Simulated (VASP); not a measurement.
# Yb (Im-3m) in VASP: notebook

Runs on Yb. Level: PBE. Tasks: single point.

Program: VASP 6.6.1. These are calculated values, not measurements. Logs are shortened: lines on timing, memory, paths and dates and some standing lists are left out, and cuts for length are marked.

## (1) The cell of the first run

The structure is cubic, space group Im-3m (No. 229). The conventional cell has a = 4.132 Å, b = 4.132 Å, c = 4.132 Å, α = 90.00°, β = 90.00°, γ = 90.00°. Yb (site symmetry m-3m) has 14 Yb at 3.58 to 4.13 Å within 4.7 Å.

This isn't the form of Yb at room conditions, which is fcc.

## (2) Single point, PBE (35.27 Å³/atom)

Contents of INCAR:

```
SYSTEM = Yb
ALGO     = Normal         ! electronic algorithm
EDIFF    = 1E-6           ! SCF threshold, eV
ENCUT    = 520            ! plane-wave cutoff, eV
GGA      = PE             ! functional
ISIF     = 2              ! what is computed and relaxed
ISMEAR   = -1             ! smearing method
LASPH    = .True.         ! aspherical terms in the spheres
LCHARG   = .True.         ! write CHGCAR
LELF     = .True.         ! ELF
LREAL    = .False.        ! projectors in reciprocal space
LVHAR    = .True.       
LWAVE    = .False.        ! write WAVECAR
NBANDS   = 18             ! bands
NELM     = 60             ! most SCF steps
PREC     = Accurate       ! precision mode
SIGMA    = 0.05           ! smearing width, eV
```

Contents of KPOINTS:

```
k-points
0
Gamma
  15 15 15
  0 0 0
```

Contents of POSCAR:

```
Yb
1.0
   -2.0659143288      2.0659143288      2.0659143288
    2.0659143288     -2.0659143288      2.0659143288
    2.0659143288      2.0659143288     -2.0659143288
Yb
1
Direct
    0.0000000000      0.0000000000      0.0000000000
```

Potentials or basis: VASP PAW PBE potentials, release 64 (Yb).

Command:

```bash
$ cat potpaw_PBE.64/Yb/POTCAR > POTCAR
$ mpirun -np 1 vasp_std > vasp.out
```

OUTCAR:

```text
SYSTEM = Yb
   EDIFF = 1E-6
   ENCUT = 520
   GGA = PE
   ISIF = 2
   ISMEAR = -1
   LASPH = .True.
   LREAL = .False.
   NELM = 60
   PREC = Accurate

 ion  position               nearest neighbor table
   1  0.000  0.000  0.000-

  LATTYP: Found a body centered cubic cell.
 ALAT       =     4.1318286576

  Lattice vectors:

 A1 = (  -2.0659143288,   2.0659143288,   2.0659143288)
 A2 = (   2.0659143288,  -2.0659143288,   2.0659143288)
 A3 = (   2.0659143288,   2.0659143288,  -2.0659143288)

Analysis of symmetry for initial positions (statically):
=====================================================================
 Subroutine PRICEL returns:
 Original cell was already a primitive cell.

 Routine SETGRP: Setting up the symmetry group for a
 body centered cubic supercell.

 Subroutine GETGRP returns: Found 48 space group operations
 (whereof 48 operations were pure point group operations)
 out of a pool of 48 trial point group operations.

The static configuration has the point symmetry O_h .

Analysis of symmetry for dynamics (positions and initial velocities):
=====================================================================
 Subroutine PRICEL returns:
 Original cell was already a primitive cell.

 Routine SETGRP: Setting up the symmetry group for a
 body centered cubic supercell.

 Subroutine GETGRP returns: Found 48 space group operations
 (whereof 48 operations were pure point group operations)
 out of a pool of 48 trial point group operations.

The dynamic configuration has the point symmetry O_h .

 Subroutine INISYM returns: Found 48 space group operations
 (whereof 48 operations are pure point group operations),
 and found     1 'primitive' translations

----------------------------------------------------------------------------------------

                                     Primitive cell

  volume of cell :      35.2693

  direct lattice vectors                    reciprocal lattice vectors
    -2.065914329  2.065914329  2.065914329     0.000000000  0.242023589  0.242023589
     2.065914329 -2.065914329  2.065914329     0.242023589  0.000000000  0.242023589
     2.065914329  2.065914329 -2.065914329     0.242023589  0.242023589  0.000000000

  length of vectors
     3.578268582  3.578268582  3.578268582     0.342273042  0.342273042  0.342273042

  position of ions in fractional coordinates (direct lattice)
     0.000000000  0.000000000  0.000000000

  ion indices of the primitive-cell ions
   primitive index   ion index
                 1           1

----------------------------------------------------------------------------------------

 KPOINTS: k-points

Automatic generation of k-mesh.
 Grid dimensions read from file:
 generate k-points for:   15   15   15

 Generating k-lattice:

  Cartesian coordinates                     Fractional coordinates (reciprocal lattice)
     0.000000000  0.016134906  0.016134906     0.066666667  0.000000000  0.000000000
     0.016134906  0.000000000  0.016134906     0.000000000  0.066666667  0.000000000
     0.016134906  0.016134906  0.000000000     0.000000000  0.000000000  0.066666667

  Length of vectors
     0.022818203  0.022818203  0.022818203

  Shift w.r.t. Gamma in fractional coordinates (k-lattice)
     0.000000000  0.000000000  0.000000000

 Subroutine IBZKPT returns following result:
 ===========================================

 Found    120 irreducible k-points:

 Following reciprocal coordinates:
            Coordinates               Weight
  0.000000  0.000000  0.000000      1.000000
  0.066667  0.000000  0.000000     12.000000
  0.133333  0.000000  0.000000     12.000000
  0.200000  0.000000  0.000000     12.000000
  0.266667  0.000000  0.000000     12.000000
  0.333333  0.000000  0.000000     12.000000
[... 16 lines left out ...]
  0.333333  0.200000  0.000000     48.000000
  0.400000  0.200000  0.000000     24.000000
 [... further k-points ...]
   k-points           NKPTS =    120   k-points in BZ     NKDIM =    120   number of bands    NBANDS=     18
   number of dos      NEDOS =    301   number of ions     NIONS =      1
   total plane-waves  NPLWV =  21952
   dimension x,y,z NGX =    28 NGY =   28 NGZ =   28
   dimension x,y,z NGXF=    56 NGYF=   56 NGZF=   56
   ions per type =               1
   NGX,Y,Z   is equivalent  to a cutoff of  13.01, 13.01, 13.01 a.u.
   NGXF,Y,Z  is equivalent  to a cutoff of  26.02, 26.02, 26.02 a.u.
 SYSTEM =  Yb
   PREC   = accura    normal or accurate (medium, high low for compatibility)
   ISTART =      0    job   : 0-new  1-cont  2-samecut
   ICHARG =      2    charge: 1-file 2-atom 10-const
   ISPIN  =      1    spin polarized calculation?
   LNONCOLLINEAR =      F non collinear calculations
   LSORBIT =      F    spin-orbit coupling
   LASPH  =      T    aspherical Exc in radial PAW
   ENCUT  =  520.0 eV  38.22 Ry    6.18 a.u.   6.65  6.65  6.65*2*pi/ulx,y,z
   NELM   =     60;   NELMIN=  2; NELMDL= -5     # of ELM steps
   EDIFF  = 0.1E-05   stopping-criterion for ELM
   LREAL  =      F    real-space projection
[... 7 lines left out ...]
   TEBEG  =    0.0;   TEEND  =   0.0 temperature during run
   PSTRESS=    0.0 pullay stress
   NELECT =      24.0000    total number of electrons
   NUPDOWN=      -1.0000    fix difference up-down
   EMIN   =  10.00;   EMAX   =-10.00  energy-range for DOS
   EFERMI =   0.00;   METHOD = LEGACY
   ISMEAR =    -1;   SIGMA  =   0.05  broadening in eV -4-tet -1-fermi 0-gaus
   EFERMI_NEDOS =   21; number of points for ismear=-14 and -15
   IALGO  =     38    algorithm
   IMIX   =      4    mixing-type and parameters
     AMIX     =   0.40;   BMIX     =  1.00
     AMIX_MAG =   1.60;   BMIX_MAG =  1.00
  volume/ion in A,a.u.               =      35.27       238.01
  Fermi-wavevector in a.u.,A,eV,Ry     =   1.439946  2.721104 28.210934  2.073445
  Thomas-Fermi vector in A             =   2.558745
   LORBIT       =      0    0 simple, 1 ext, 2 COOP (PROOUT), +10 PAW based schemes
   GGA     = PE    functional components
   LHFCALC =     F    Hartree Fock is set to
   AEXX    =    0.0000 exact exchange contribution
   IVDW    =     0    specifies the selected vdW correction
   LEPSILON=     F    determine dielectric tensor
   LRPA    =     F    only Hartree local field effects (RPA)
 non-spin polarized calculation
  energy-cutoff  :      520.00
  volume of cell :       35.27
 maximum number of plane-waves:       961
   NGX = 13   NGY = 13   NGZ = 13

 number of electron      23.9999989 magnetization

 Free energy of the ion-electron system (eV)
  ---------------------------------------------------
  ext. energy  EPLUGINS =         0.00000000
  ---------------------------------------------------
  free energy    TOTEN  =        -3.58177969 eV

  energy without entropy =       -3.56856288  energy(sigma->0) =       -3.57517128

 E-fermi :   1.6130     XC(G=0):  -9.5241

 val. band max:        1.5965407269   @ k =  -0.4000   0.4667   0.3333
 cond. band min:       1.6256127248   @ k =  -0.4000  -0.4667   0.2667
 fundamental gap:      0.0290719979
 Fermi energy:         1.6129831425

 k-point     1 :       0.0000    0.0000    0.0000
  band No.  band energies     occupation
      1     -50.0868      2.00000
      2     -22.2563      2.00000
      3     -22.2563      2.00000
      4     -22.2563      2.00000
      5      -3.5555      2.00000
      6       1.1823      1.99964
[... 10 lines left out ...]
     17       6.4890      0.00000
     18      12.5042      0.00000

 k-point     2 :       0.0667    0.0000    0.0000
  band No.  band energies     occupation
      1     -50.0860      2.00000
      2     -22.2728      2.00000
      3     -22.2616      2.00000
      4     -22.2563      2.00000
      5      -3.4439      2.00000
      6       1.1827      1.99963
[... 10 lines left out ...]
     17       6.4873      0.00000
     18      12.6274      0.00000

 k-point     3 :       0.1333    0.0000    0.0000
  band No.  band energies     occupation
      1     -50.0835      2.00000
      2     -22.3189      2.00000
      3     -22.2765      2.00000
      4     -22.2564      2.00000
      5      -3.1171      2.00000
      6       1.1841      1.99962
[... 10 lines left out ...]
     17       6.4948      0.00000
     18      12.8858      0.00000

 k-point     4 :       0.2000    0.0000    0.0000
  band No.  band energies     occupation
      1     -50.0800      2.00000
      2     -22.3859      2.00000
      3     -22.2983      2.00000
      4     -22.2565      2.00000
      5      -2.6008      2.00000
      6       1.1869      1.99960
[... 10 lines left out ...]
     17       6.5394      0.00000
     18      12.8617      0.00000

 k-point     5 :       0.2667    0.0000    0.0000
  band No.  band energies     occupation
      1     -50.0759      2.00000
      2     -22.4614      2.00000
      3     -22.3232      2.00000
      4     -22.2567      2.00000
      5      -1.9412      2.00000
      6       1.1916      1.99956
[... 10 lines left out ...]
     17       6.6464      0.00000
     18      12.1940      0.00000

 k-point     6 :       0.3333    0.0000    0.0000
  band No.  band energies     occupation
      1     -50.0719      2.00000
      2     -22.5323      2.00000
      3     -22.3469      2.00000
      4     -22.2568      2.00000
      5      -1.2145      2.00000
      6       1.1906      1.99957
[... 10 lines left out ...]
     17       7.1988      0.00000
     18      11.1602      0.00000

 k-point     7 :       0.4000    0.0000    0.0000
  band No.  band energies     occupation
      1     -50.0689      2.00000
      2     -22.5868      2.00000
      3     -22.3653      2.00000
      4     -22.2569      2.00000
      5      -0.5465      2.00000
      6       1.1877      1.99960
[... 10 lines left out ...]
     17       8.1675      0.00000
     18      10.2333      0.00000

 k-point     8 :       0.4667    0.0000    0.0000
  band No.  band energies     occupation
      1     -50.0672      2.00000
      2     -22.6163      2.00000
      3     -22.3754      2.00000
      4     -22.2570      2.00000
      5      -0.1244      2.00000
      6       1.1856      1.99961
[... 10 lines left out ...]
     17       8.9815      0.00000
     18       9.8782      0.00000
[... 229 lines left out ...]
     17       8.2893      0.00000
     18       9.7771      0.00000

 k-point    20 :       0.4000    0.1333    0.0000
  band No.  band energies     occupation
      1     -50.0664      2.00000
      2     -22.5968      2.00000
      3     -22.3944      2.00000
      4     -22.2783      2.00000
      5       0.2017      2.00000
      6       1.1890      1.99959
[... 10 lines left out ...]
     17       8.9193      0.00000
     18       9.3524      0.00000

 k-point    21 :       0.2000    0.2000    0.0000
  band No.  band energies     occupation
      1     -50.0710      2.00000
      2     -22.5200      2.00000
      3     -22.3555      2.00000
      4     -22.2847      2.00000
      5      -0.9771      2.00000
      6       1.1852      1.99962
[... 10 lines left out ...]
     17       7.3698      0.00000
     18      10.5874      0.00000

 k-point    22 :       0.2667    0.2000    0.0000
  band No.  band energies     occupation
      1     -50.0681      2.00000
      2     -22.5516      2.00000
      3     -22.3888      2.00000
      4     -22.2896      2.00000
      5      -0.2552      2.00000
      6       1.1878      1.99959
[... 10 lines left out ...]
     17       8.1164      0.00000
     18       9.7594      0.00000

 k-point    23 :       0.3333    0.2000    0.0000
  band No.  band energies     occupation
      1     -50.0661      2.00000
      2     -22.5698      2.00000
      3     -22.4154      2.00000
      4     -22.2918      2.00000
      5       0.3658      2.00000
      6       1.1909      1.99957
[... 10 lines left out ...]
     17       8.4829      0.00000
     18       9.4044      0.00000

 k-point    24 :       0.4000    0.2000    0.0000
  band No.  band energies     occupation
      1     -50.0654      2.00000
      2     -22.5755      2.00000
      3     -22.4255      2.00000
      4     -22.2925      2.00000
      5       0.6308      2.00000
      6       1.1942      1.99954
[... 10 lines left out ...]
     17       8.2889      0.00000
     18       9.6195      0.00000

 [... further k-points ...]

------------------------ aborting loop because EDIFF is reached ----------------------------------------

  FORCE on cell =-STRESS in cart. coord.  units (eV):
  Direction    XX          YY          ZZ          XY          YZ          ZX
  --------------------------------------------------------------------------------------
  -------------------------------------------------------------------------------------
  Total       -0.0294525     -0.0294525     -0.0294525      0.0000000     -0.0000000      0.0000000
  in kB       -1.3379388     -1.3379388     -1.3379388      0.0000000     -0.0000000      0.0000000
  external PRESSURE =      -1.3379388 kB  Pullay stress =       0.0000000 kB

 VOLUME and BASIS-vectors are now :
 -----------------------------------------------------------------------------
  energy-cutoff  :      520.00
  volume of cell :       35.27
      direct lattice vectors                 reciprocal lattice vectors
    -2.065914329  2.065914329  2.065914329     0.000000000  0.242023589  0.242023589
     2.065914329 -2.065914329  2.065914329     0.242023589  0.000000000  0.242023589
     2.065914329  2.065914329 -2.065914329     0.242023589  0.242023589  0.000000000

 POSITION                                       TOTAL-FORCE (eV/Angst)
 -----------------------------------------------------------------------------------
      0.00000      0.00000      0.00000        -0.000000     -0.000000      0.000000
 -----------------------------------------------------------------------------------
    total drift:                               -0.000000     -0.000000     -0.000000

  FREE ENERGIE OF THE ION-ELECTRON SYSTEM (eV)
  ---------------------------------------------------
  free  energy   TOTEN  =        -3.5817796859 eV

  energy  without entropy=       -3.5685628805  energy(sigma->0) =       -3.57517128
```

It took 2.9 min on 1 thread of Intel Xeon Platinum 8488C (Sapphire Rapids), shared host; peak memory 0.23 GiB.

What came out:

| Item | Value |
| --- | --- |
| Free energy | -3.5818 eV |
| Pressure | -0.1 GPa |
| Band gap on the k mesh | zero (bands 12 and 13 overlap by 0.65 eV) |

Caveat: spin-orbit coupling is left out, which moves the levels of the heavy elements. Spin polarisation is off, so any magnetic state and its effect on volume and gap are missing.

[end of part 1 of 2]

The gap in the log of VASP goes by the Fermi energy; the results here count the filled bands.